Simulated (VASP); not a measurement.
Crystal: I.

```
CELL_PARAMETERS angstrom
0.00000 2.36560 3.90984
2.19225 0.00000 3.90984
2.19225 2.36560 0.00000
ATOMIC_POSITIONS crystal
I 0.00000 0.00000 0.00000
```

- Program: VASP 6.6.1
- Task: relaxation of cell and atoms
- Functional: revPBE
- Potentials or basis: VASP PAW PBE potentials, release 64 (I)
- Cutoff: 600 eV
- k mesh: 9 × 9 × 9
- Occupations: fermi-dirac, width 0.05 eV
- Spin: no spin polarisation

At the start: pressure 1.4 GPa; volume 40.55 Å³/atom.

Problem. How do energy, volume and symmetry change on relaxing?

Solution. Over 22 steps the energy falls by 69.4 meV/atom and the volume is 65.86 Å³/atom (+62.4 %); space group Fmmm (No. 69, to 0.1 Å) before, I4/mmm (No. 139, to 0.1 Å).

The path:
```csv
step,energy change (eV),largest force (eV/Å),pressure (GPa),volume (Å³)
1,0.0000,0.0000,1.43,40.55
2,-0.0126,0.0000,0.30,42.72
3,-0.0141,0.0000,-0.18,43.90
4,-0.0258,0.0000,-0.13,45.12
5,-0.0489,0.0000,0.11,48.70
6,-0.0630,0.0000,0.61,55.55
7,-0.0665,0.0000,-0.32,61.29
8,-0.0676,0.0000,-0.05,59.32
9,-0.0680,0.0000,-0.05,60.01
10,-0.0687,0.0000,-0.03,62.06
11,-0.0692,0.0000,-0.01,66.16
12,-0.0693,0.0000,0.06,65.73
13,-0.0693,0.0000,0.05,65.86
14,-0.0693,0.0000,0.03,65.95
15,-0.0693,0.0000,0.00,65.96
16,-0.0694,0.0000,-0.03,65.99
17,-0.0694,0.0000,0.00,65.79
18,-0.0694,0.0000,0.02,65.78
19,-0.0694,0.0000,0.03,65.79
20,-0.0694,0.0000,-0.02,66.03
21,-0.0694,0.0000,-0.02,65.91
22,-0.0694,0.0000,-0.01,65.86
```

Final structure:
```
CELL_PARAMETERS angstrom
0.00000 2.30997 6.16665
2.31165 0.00000 6.16665
2.31165 2.30997 0.00000
ATOMIC_POSITIONS crystal
I 0.00000 0.00000 0.00000
```

Caveat: the volume moved by over 15 % at a fixed basis, so the end points are rough; the PAW data sets were made with another functional, which shifts forces and pressure a little; an odd number of electrons without spin polarisation forces a metal; a magnetic or distorted state may lie lower.

The revPBE cell relaxation behind this took 11 min on one MPI rank of virtual AMD Turin. Launch command: `mpirun -np 1 vasp_std > vasp.out`. The host was shared, so the time is rough.
